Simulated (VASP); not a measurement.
Wanted: the native input for a VASP 6.6.1 run.

```yaml
Task: single point
Functional: PBE
Potentials_or_basis: VASP PAW PBE potentials, release 64 (Sr_sv, Cl)
Cutoff: 520 eV
k_mesh: 6 × 6 × 6
Occupations: fermi-dirac, width 0.02 eV
Spin: no spin polarisation
Dipole_correction: no
Further_INCAR_settings: ALGO = Normal; EDIFF = 1e-06; NBANDS = 19
```

The structure of SrCl2 lies in POSCAR:

```
SrCl2
1.0
    0.0000000000      3.5931368120      3.5931368120
    3.5931368120      0.0000000000      3.5931368120
    3.5931368120      3.5931368120      0.0000000000
Sr Cl
1 2
Direct
    0.0000000000      0.0000000000      0.0000000000
    0.2500000000      0.2500000000      0.2500000000
    0.7500000000      0.7500000000      0.7500000000
```

This cell differs from its parent crystal: strain +2.7%.

The input as run:

INCAR

```
SYSTEM = SrCl2
PREC = Accurate ; ENCUT = 520
EDIFF = 1E-6 ; ISMEAR = -1
SIGMA = 0.02 ; LREAL = .FALSE.
LASPH = .TRUE. ; NELM = 100
ALGO = Normal ; ISIF = 2
LWAVE = .FALSE. ; LCHARG = .TRUE.
GGA = PE ; LELF = .TRUE.
LVHAR = .TRUE. ; NBANDS = 19
```

KPOINTS

```
regular mesh
0
G
  6 6 6
  0 0 0
```

Potentials or basis: VASP PAW PBE potentials, release 64 (Sr_sv, Cl).

The run is started by

```bash
$ cat potpaw_PBE.64/Sr_sv/POTCAR potpaw_PBE.64/Cl/POTCAR > POTCAR
$ mpirun -np 1 vasp_std > vasp.out
```

It gave:

```json
{"Pressure": "-1.7 GPa", "Band gap on the k mesh": "5.00 eV (least direct gap 5.30 eV)"}
```

Caveat: the cell differs from its parent crystal (strain +2.7%).

Run time: 34 s on 1 thread of AMD EPYC 7R13 (shared host), peak memory 0.24 GiB.
